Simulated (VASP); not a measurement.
# Ca7CrO8 (Fm-3m) in VASP: notebook

Ca7CrO8 is run at these levels: PBEsol; tasks: single point.

All numbers are computed with VASP 6.6.1; they aren't measurements. Logs are shortened: lines on timing, memory, paths and dates and some standing lists are left out, and cuts for length are marked.

### Step 1. The cell of the first run

The structure is cubic, space group Fm-3m (No. 225). The conventional cell has a = 9.630 Å, b = 9.630 Å, c = 9.630 Å, α = 90.00°, β = 90.00°, γ = 90.00°. Within 3.1 Å of Cr (site symmetry m-3m) lie 6 O at 2.38 Å. Within 3.2 Å of Ca (site symmetry mmm) lie 6 O at 2.41 Å. Ca (site symmetry m-3m) has 6 O at 2.44 Å within 3.2 Å. Within 3.2 Å of O (site symmetry -43m) lie 6 Ca at 2.41 Å. Within 3.1 Å of O (site symmetry 4mm) lie 1 Cr at 2.38 Å and 5 Ca at 2.41 to 2.44 Å.

### Step 2. Single point, PBEsol

Input file INCAR:

```
ALGO     = Normal         # electronic algorithm
EDIFF    = 1E-6           # SCF threshold, eV
ENCUT    = 600            # plane-wave cutoff, eV
GGA      = PS             # functional
GGA_COMPAT= False        
ISIF     = 2              # what is computed and relaxed
ISMEAR   = 0              # smearing method
LASPH    = True           # aspherical terms in the spheres
LCHARG   = True           # write CHGCAR
LELF     = True           # ELF
LREAL    = False          # projectors in reciprocal space
LVHAR    = True         
LWAVE    = False          # write WAVECAR
NBANDS   = 79             # bands
NELM     = 120            # most SCF steps
PREC     = Accurate       # precision mode
SIGMA    = 0.05           # smearing width, eV
```

Input file KPOINTS:

```
k-points
0
Gamma
  3 3 3
```

Input file POSCAR:

```
Ca7CrO8
1.0
    0.0000000000      4.8150000000      4.8150000000
    4.8150000000      0.0000000000      4.8150000000
    4.8150000000      4.8150000000      0.0000000000
Cr Ca O
1 7 8
Direct
    0.0000000000      1.0000000000      1.0000000000
    0.0000000000      0.0000000000      0.5000000000
    0.0000000000      0.5000000000      0.0000000000
    0.0000000000      0.5000000000      0.5000000000
    0.5000000000      0.0000000000      0.0000000000
    0.5000000000      0.0000000000      0.5000000000
    0.5000000000      0.5000000000      0.0000000000
    0.5000000000      0.5000000000      0.5000000000
    0.2500000000      0.2500000000      0.2500000000
    0.2468930881      0.2468930881      0.7531069119
    0.2468930881      0.7531069119      0.2468930881
    0.2468930881      0.7531069119      0.7531069119
    0.7531069119      0.2468930881      0.2468930881
    0.7531069119      0.2468930881      0.7531069119
    0.7531069119      0.7531069119      0.2468930881
    0.7500000000      0.7500000000      0.7500000000
```

Potentials or basis: VASP PAW PBE potentials, release 64 (Cr_pv, Ca_sv, O).

The run is started by

```console
$ cat potpaw_PBE.64/Cr_pv/POTCAR potpaw_PBE.64/Ca_sv/POTCAR potpaw_PBE.64/O/POTCAR > POTCAR
$ mpirun -np 1 vasp_std > vasp.out
```

OUTCAR:

```text
EDIFF = 1E-6
   ENCUT = 600
   GGA = PS
   ISIF = 2
   ISMEAR = 0
   LASPH = True
   LREAL = False
   NELM = 120
   PREC = Accurate

 ion  position               nearest neighbor table
   1  0.000  0.000  0.000-  10 2.38  11 2.38  12 2.38  13 2.38  14 2.38  15 2.38
   2  0.000  0.000  0.500-   9 2.41  16 2.41  12 2.41  13 2.41  14 2.41  11 2.41
   3  0.000  0.500  0.000-   9 2.41  16 2.41  12 2.41  13 2.41  15 2.41  10 2.41
   4  0.000  0.500  0.500-   9 2.41  16 2.41  11 2.41  14 2.41  15 2.41  10 2.41
   5  0.500  0.000  0.000-   9 2.41  16 2.41  11 2.41  14 2.41  15 2.41  10 2.41
   6  0.500  0.000  0.500-   9 2.41  16 2.41  12 2.41  13 2.41  15 2.41  10 2.41
[... 8 lines left out ...]
  15  0.753  0.753  0.247-   1 2.38   3 2.41   4 2.41   5 2.41   6 2.41   8 2.44
  16  0.750  0.750  0.750-   2 2.41   3 2.41   4 2.41   5 2.41   6 2.41   7 2.41

  LATTYP: Found a face centered cubic cell.
 ALAT       =     9.6300000000

  Lattice vectors:

 A1 = (   0.0000000000,   4.8150000000,   4.8150000000)
 A2 = (   4.8150000000,   0.0000000000,   4.8150000000)
 A3 = (   4.8150000000,   4.8150000000,   0.0000000000)

Analysis of symmetry for initial positions (statically):
=====================================================================
 Subroutine PRICEL returns:
 Original cell was already a primitive cell.

 Routine SETGRP: Setting up the symmetry group for a
 face centered cubic supercell.

 Subroutine GETGRP returns: Found 48 space group operations
 (whereof 48 operations were pure point group operations)
 out of a pool of 48 trial point group operations.

The static configuration has the point symmetry O_h .

Analysis of symmetry for dynamics (positions and initial velocities):
=====================================================================
 Subroutine PRICEL returns:
 Original cell was already a primitive cell.

 Routine SETGRP: Setting up the symmetry group for a
 face centered cubic supercell.

 Subroutine GETGRP returns: Found 48 space group operations
 (whereof 48 operations were pure point group operations)
 out of a pool of 48 trial point group operations.

The dynamic configuration has the point symmetry O_h .

 Subroutine INISYM returns: Found 48 space group operations
 (whereof 48 operations are pure point group operations),
 and found     1 'primitive' translations

----------------------------------------------------------------------------------------

                                     Primitive cell

  volume of cell :     223.2641

  direct lattice vectors                    reciprocal lattice vectors
     0.000000000  4.815000000  4.815000000    -0.103842160  0.103842160  0.103842160
     4.815000000  0.000000000  4.815000000     0.103842160 -0.103842160  0.103842160
     4.815000000  4.815000000  0.000000000     0.103842160  0.103842160 -0.103842160

  length of vectors
     6.809438303  6.809438303  6.809438303     0.179859897  0.179859897  0.179859897

  position of ions in fractional coordinates (direct lattice)
     0.000000000  0.000000000  0.000000000
     0.000000000  0.000000000  0.500000000
     0.000000000  0.500000000  0.000000000
     0.000000000  0.500000000  0.500000000
     0.500000000  0.000000000  0.000000000
     0.500000000  0.000000000  0.500000000
[... 8 lines left out ...]
     0.753106912  0.753106912  0.246893088
     0.750000000  0.750000000  0.750000000

  ion indices of the primitive-cell ions
   primitive index   ion index
                 1           1
                 2           2
                 3           3
                 4           4
                 5           5
                 6           6
[... 8 lines left out ...]
                15          15
                16          16

----------------------------------------------------------------------------------------

 KPOINTS: k-points

Automatic generation of k-mesh.
 Grid dimensions read from file:
 generate k-points for:    3    3    3

 Generating k-lattice:

  Cartesian coordinates                     Fractional coordinates (reciprocal lattice)
    -0.034614053  0.034614053  0.034614053     0.333333333  0.000000000  0.000000000
     0.034614053 -0.034614053  0.034614053     0.000000000  0.333333333  0.000000000
     0.034614053  0.034614053 -0.034614053     0.000000000  0.000000000  0.333333333

  Length of vectors
     0.059953299  0.059953299  0.059953299

  Shift w.r.t. Gamma in fractional coordinates (k-lattice)
     0.000000000  0.000000000  0.000000000

 Subroutine IBZKPT returns following result:
 ===========================================

 Found      4 irreducible k-points:

 Following reciprocal coordinates:
            Coordinates               Weight
  0.000000  0.000000  0.000000      1.000000
  0.333333  0.000000  0.000000      8.000000
  0.333333  0.333333  0.000000      6.000000
 -0.333333  0.333333  0.000000     12.000000
   k-points           NKPTS =      4   k-points in BZ     NKDIM =      4   number of bands    NBANDS=     79
   number of dos      NEDOS =    301   number of ions     NIONS =     16
   total plane-waves  NPLWV = 157464
   dimension x,y,z NGX =    54 NGY =   54 NGZ =   54
   dimension x,y,z NGXF=   108 NGYF=  108 NGZF=  108
   ions per type =               1   7   8
   NGX,Y,Z   is equivalent  to a cutoff of  13.18, 13.18, 13.18 a.u.
   NGXF,Y,Z  is equivalent  to a cutoff of  26.37, 26.37, 26.37 a.u.
 SYSTEM =  unknown system
   PREC   = accura    normal or accurate (medium, high low for compatibility)
   ISTART =      0    job   : 0-new  1-cont  2-samecut
   ICHARG =      2    charge: 1-file 2-atom 10-const
   ISPIN  =      1    spin polarized calculation?
   LNONCOLLINEAR =      F non collinear calculations
   LSORBIT =      F    spin-orbit coupling
   LASPH  =      T    aspherical Exc in radial PAW
   ENCUT  =  600.0 eV  44.10 Ry    6.64 a.u.  13.60 13.60 13.60*2*pi/ulx,y,z
   NELM   =    120;   NELMIN=  2; NELMDL= -5     # of ELM steps
   EDIFF  = 0.1E-05   stopping-criterion for ELM
   LREAL  =      F    real-space projection
[... 7 lines left out ...]
   TEBEG  =    0.0;   TEEND  =   0.0 temperature during run
   PSTRESS=    0.0 pullay stress
   NELECT =     130.0000    total number of electrons
   NUPDOWN=      -1.0000    fix difference up-down
   EMIN   =  10.00;   EMAX   =-10.00  energy-range for DOS
   EFERMI =   0.00;   METHOD = LEGACY
   ISMEAR =     0;   SIGMA  =   0.05  broadening in eV -4-tet -1-fermi 0-gaus
   EFERMI_NEDOS =   21; number of points for ismear=-14 and -15
   IALGO  =     38    algorithm
   IMIX   =      4    mixing-type and parameters
     AMIX     =   0.40;   BMIX     =  1.00
     AMIX_MAG =   1.60;   BMIX_MAG =  1.00
  volume/ion in A,a.u.               =      13.95        94.17
  Fermi-wavevector in a.u.,A,eV,Ry     =   1.367046  2.583342 25.426753  1.868814
  Thomas-Fermi vector in A             =   2.493133
   LORBIT       =      0    0 simple, 1 ext, 2 COOP (PROOUT), +10 PAW based schemes
   GGA     = PS    functional components
   LHFCALC =     F    Hartree Fock is set to
   AEXX    =    0.0000 exact exchange contribution
   IVDW    =     0    specifies the selected vdW correction
   LEPSILON=     F    determine dielectric tensor
   LRPA    =     F    only Hartree local field effects (RPA)
 non-spin polarized calculation
 Gauss-broadening in eV      SIGMA  =   0.05
  energy-cutoff  :      600.00
  volume of cell :      223.26
 maximum number of plane-waves:      7462
 NGX is ok and might be reduce to    54
   NGX = 27   NGY = 27   NGZ = 27

 number of electron     130.0000001 magnetization

 Free energy of the ion-electron system (eV)
  ---------------------------------------------------
  ext. energy  EPLUGINS =         0.00000000
  ---------------------------------------------------
  free energy    TOTEN  =      -108.79734272 eV

  energy without entropy =     -108.76442491  energy(sigma->0) =     -108.78088381

 E-fermi :   4.6204     XC(G=0): -10.7571

 val. band max:        4.5545347934   @ k =  -0.3333   0.3333   0.0000
 cond. band min:       4.6358604144   @ k =   0.3333   0.3333   0.0000
 fundamental gap:      0.0813256211
 Fermi energy:         4.6204419072

 k-point     1 :       0.0000    0.0000    0.0000
  band No.  band energies     occupation
      1     -38.4794      2.00000
      2     -38.4794      2.00000
      3     -38.4793      2.00000
      4     -35.6532      2.00000
      5     -35.0657      2.00000
      6     -34.9978      2.00000
[... 69 lines left out ...]
     76       9.1455      0.00000
     77       9.6733      0.00000

 k-point     2 :       0.3333    0.0000    0.0000
  band No.  band energies     occupation
      1     -38.4794      2.00000
      2     -38.4794      2.00000
      3     -38.4794      2.00000
      4     -35.6522      2.00000
      5     -35.0494      2.00000
      6     -35.0154      2.00000
[... 69 lines left out ...]
     76       8.6066      0.00000
     77       9.0905      0.00000

 k-point     3 :       0.3333    0.3333    0.0000
  band No.  band energies     occupation
      1     -38.4794      2.00000
      2     -38.4794      2.00000
      3     -38.4794      2.00000
      4     -35.6519      2.00000
      5     -35.0454      2.00000
      6     -34.9987      2.00000
[... 69 lines left out ...]
     76       8.9115      0.00000
     77       8.9115      0.00000

 k-point     4 :      -0.3333    0.3333    0.0000
  band No.  band energies     occupation
      1     -38.4794      2.00000
      2     -38.4794      2.00000
      3     -38.4794      2.00000
      4     -35.6515      2.00000
      5     -35.0276      2.00000
      6     -35.0249      2.00000
[... 69 lines left out ...]
     76       8.6878      0.00000
     77       8.8114      0.00000
 [bands above 77 left out]

------------------------ aborting loop because EDIFF is reached ----------------------------------------

  FORCE on cell =-STRESS in cart. coord.  units (eV):
  Direction    XX          YY          ZZ          XY          YZ          ZX
  --------------------------------------------------------------------------------------
  -------------------------------------------------------------------------------------
  Total      -12.6350817    -12.6350817    -12.6350817      0.0000000      0.0000000      0.0000000
  in kB      -90.6712842    -90.6712842    -90.6712842      0.0000000      0.0000000      0.0000000
  external PRESSURE =     -90.6712842 kB  Pullay stress =       0.0000000 kB

 VOLUME and BASIS-vectors are now :
 -----------------------------------------------------------------------------
  energy-cutoff  :      600.00
  volume of cell :      223.26
      direct lattice vectors                 reciprocal lattice vectors
     0.000000000  4.815000000  4.815000000    -0.103842160  0.103842160  0.103842160
     4.815000000  0.000000000  4.815000000     0.103842160 -0.103842160  0.103842160
     4.815000000  4.815000000  0.000000000     0.103842160  0.103842160 -0.103842160

 POSITION                                       TOTAL-FORCE (eV/Angst)
 -----------------------------------------------------------------------------------
      0.00000      0.00000      0.00000         0.000000     -0.000000     -0.000000
      2.40750      2.40750      0.00000         0.000000     -0.000000     -0.000000
      2.40750      0.00000      2.40750         0.000000     -0.000000     -0.000000
      4.81500      2.40750      2.40750         0.000000     -0.000000     -0.000000
      0.00000      2.40750      2.40750         0.000000     -0.000000     -0.000000
      2.40750      4.81500      2.40750         0.000000     -0.000000     -0.000000
[... 8 lines left out ...]
      4.81500      4.81500      7.25242         0.000000     -0.000000      0.507829
      7.22250      7.22250      7.22250         0.000000     -0.000000     -0.000000
 -----------------------------------------------------------------------------------
    total drift:                                0.000000      0.000000      0.000000

  FREE ENERGIE OF THE ION-ELECTRON SYSTEM (eV)
  ---------------------------------------------------
  free  energy   TOTEN  =      -108.7973427166 eV

  energy  without entropy=     -108.7644249051  energy(sigma->0) =     -108.78088381
```

Wall time 9.6 min (1 thread of Intel Xeon 8259CL, shared host); peak memory 0.43 GiB.

Results:

| Quantity | Value |
| --- | --- |
| Free energy | -108.7973 eV |
| Pressure | -9.1 GPa |
| Largest force | 0.508 eV/Å |
| Band gap on the k mesh | zero (bands 65 and 66 overlap by 0.34 eV) |

Forces in eV/Å, atoms in the order of the input:
```
Cr   0.000  0.000  0.000
Ca   0.000  0.000  0.000
Ca   0.000  0.000  0.000
Ca   0.000  0.000  0.000
Ca   0.000  0.000  0.000
Ca   0.000  0.000  0.000
Ca   0.000  0.000  0.000
Ca   0.000  0.000  0.000
O    0.000  0.000  0.000
O    0.000  0.000 -0.508
O    0.000 -0.508  0.000
O    0.508  0.000  0.000
O   -0.508  0.000  0.000
O    0.000  0.508  0.000
O    0.000  0.000  0.508
O    0.000  0.000  0.000
```

Caveat: the k points lie up to 0.38 Å⁻¹ apart; the PAW data sets were made with another functional, which shifts forces and pressure a little; the run has no spin polarisation; semilocal functionals often make such compounds metallic where correlation or magnetic order opens a gap, which also shifts bond lengths. With open d or f shells a metallic result of PBEsol can be an artefact of self-interaction; +U or a hybrid may open a gap.

### Step 3. Single point, PBEsol, collinear spin, zero start

Input file INCAR:

```
SYSTEM = Ca7CrO8
  PREC = Accurate
  ENCUT = 600
  EDIFF = 1E-6
  ISMEAR = 0
  SIGMA = 0.05
  LREAL = .FALSE.
  LASPH = .TRUE.
  NELM = 200
  ALGO = Normal
  ISIF = 2
  LWAVE = .FALSE.
  LCHARG = .TRUE.
  ISPIN = 2
  MAGMOM = 0 0 0 0 0 0 0 0 0 0 0 0 0 0 0 0
  LORBIT = 11
  NUPDOWN = 0.0
  LMAXMIX = 4
  GGA = PS
  LELF = .TRUE.
  LVHAR = .TRUE.
  NBANDS = 83
  GGA_COMPAT = .FALSE.
```

Input file KPOINTS:

```
Automatic mesh
0
G
  3 3 3
  0 0 0
```

POSCAR is that of step 2.

Potentials or basis: VASP PAW PBE potentials, release 64 (Cr_pv, Ca_sv, O).

The run is started by

```console
$ cat potpaw_PBE.64/Cr_pv/POTCAR potpaw_PBE.64/Ca_sv/POTCAR potpaw_PBE.64/O/POTCAR > POTCAR
$ mpirun -np 1 vasp_std > vasp.out
```

OUTCAR:

```text
SYSTEM = Ca7CrO8
   PREC = Accurate
   ENCUT = 600
   EDIFF = 1E-6
   ISMEAR = 0
   LREAL = .FALSE.
   LASPH = .TRUE.
   NELM = 200
   ISIF = 2
   ISPIN = 2
   LORBIT = 11
   NUPDOWN = 0.0
   GGA = PS

 ion  position               nearest neighbor table
   1  0.000  0.000  0.000-  10 2.38  11 2.38  12 2.38  13 2.38  14 2.38  15 2.38
   2  0.000  0.000  0.500-   9 2.41  16 2.41  12 2.41  13 2.41  14 2.41  11 2.41
   3  0.000  0.500  0.000-   9 2.41  16 2.41  12 2.41  13 2.41  15 2.41  10 2.41
   4  0.000  0.500  0.500-   9 2.41  16 2.41  11 2.41  14 2.41  15 2.41  10 2.41
   5  0.500  0.000  0.000-   9 2.41  16 2.41  11 2.41  14 2.41  15 2.41  10 2.41
   6  0.500  0.000  0.500-   9 2.41  16 2.41  12 2.41  13 2.41  15 2.41  10 2.41
[... 8 lines left out ...]
  15  0.753  0.753  0.247-   1 2.38   3 2.41   4 2.41   5 2.41   6 2.41   8 2.44
  16  0.750  0.750  0.750-   2 2.41   3 2.41   4 2.41   5 2.41   6 2.41   7 2.41

  LATTYP: Found a face centered cubic cell.
[... 894 lines left out ...]
      4.81500      4.81500      7.25242         0.000000      0.000000      0.510410
      7.22250      7.22250      7.22250         0.000000     -0.000000     -0.000000
 -----------------------------------------------------------------------------------
    total drift:                                0.000000      0.000000      0.000000

  FREE ENERGIE OF THE ION-ELECTRON SYSTEM (eV)
  ---------------------------------------------------
  free  energy   TOTEN  =      -108.7973709008 eV

  energy  without entropy=     -108.7644268813  energy(sigma->0) =     -108.78089889

 total charge

# of ion       s       p       d       tot
------------------------------------------
    1        0.172   6.126   4.022  10.320
    2        2.039   5.875   0.302   8.216
    3        2.039   5.875   0.302   8.216
    4        2.039   5.875   0.302   8.216
    5        2.039   5.875   0.302   8.216
    6        2.039   5.875   0.302   8.216
[... 8 lines left out ...]
   15        1.542   3.396   0.000   4.938
   16        1.541   3.429   0.000   4.971
--------------------------------------------------
tot         26.778  74.473   6.127 107.378

 magnetization (x)

# of ion       s       p       d       tot
------------------------------------------
    1       -0.000  -0.000   0.000   0.000
    2        0.000   0.000  -0.000  -0.000
    3        0.000   0.000  -0.000  -0.000
    4        0.000   0.000  -0.000  -0.000
    5        0.000   0.000  -0.000  -0.000
    6        0.000   0.000  -0.000  -0.000
[... 8 lines left out ...]
   15       -0.000  -0.000   0.000  -0.000
   16       -0.000  -0.000   0.000  -0.000
--------------------------------------------------
tot         -0.000  -0.000   0.000   0.000
```

OSZICAR:

```text
N       E                     dE             d eps       ncg     rms          rms(c)
DAV:   1     0.169299674246E+04    0.16930E+04   -0.71410E+04  1328   0.180E+03
DAV:   2     0.776134349031E+02   -0.16154E+04   -0.15593E+04  1382   0.529E+02
DAV:   3    -0.120525271164E+03   -0.19814E+03   -0.19532E+03  1819   0.164E+02
DAV:   4    -0.129921194688E+03   -0.93959E+01   -0.91473E+01  2056   0.351E+01
[... 13 lines left out ...]
DAV:  18    -0.108797400551E+03    0.15754E-03   -0.49030E-04  1696   0.791E-02    0.132E+00
DAV:  19    -0.108797370483E+03    0.30068E-04   -0.42777E-05  2024   0.280E-02    0.133E+00
DAV:  20    -0.108797375675E+03   -0.51914E-05   -0.33978E-05  1736   0.244E-02    0.137E+00
DAV:  21    -0.108797371312E+03    0.43631E-05   -0.61968E-06  1520   0.958E-03    0.140E+00
DAV:  22    -0.108797370901E+03    0.41067E-06   -0.39274E-07   904   0.279E-03
   1 F= -.10879737E+03 E0= -.10878090E+03  d E =-.329440E-01  mag=    -0.0000
```

Wall time 15 min (1 thread of Intel Xeon 8259CL, shared host); peak memory 0.59 GiB.

What came out:

```yaml
Free_energy: -108.7974 eV
Pressure: -9.0 GPa
Largest_force: 0.510 eV/Å
Net_moment: 0.00 μB per cell
Valence_electrons_inside_the_program's_atomic_spheres: Cr 10.32; Ca 8.22, 8.20 (each value once); O 4.97, 4.94 (each value once)
```

Forces in eV/Å, atoms in the order of the input:
```
Cr   0.000  0.000  0.000
Ca   0.000  0.000  0.000
Ca   0.000  0.000  0.000
Ca   0.000  0.000  0.000
Ca   0.000  0.000  0.000
Ca   0.000  0.000  0.000
Ca   0.000  0.000  0.000
Ca   0.000  0.000  0.000
O    0.000  0.000  0.000
O    0.000  0.000 -0.510
O    0.000 -0.510  0.000
O    0.510  0.000  0.000
O   -0.510  0.000  0.000
O    0.000  0.510  0.000
O    0.000  0.000  0.510
O    0.000  0.000  0.000
```

Caveat: the k points lie up to 0.38 Å⁻¹ apart; the PAW data sets were made with another functional, which shifts forces and pressure a little; the total moment is fixed, so each spin has its own Fermi level.

(Part 1 of 2 ends here.)
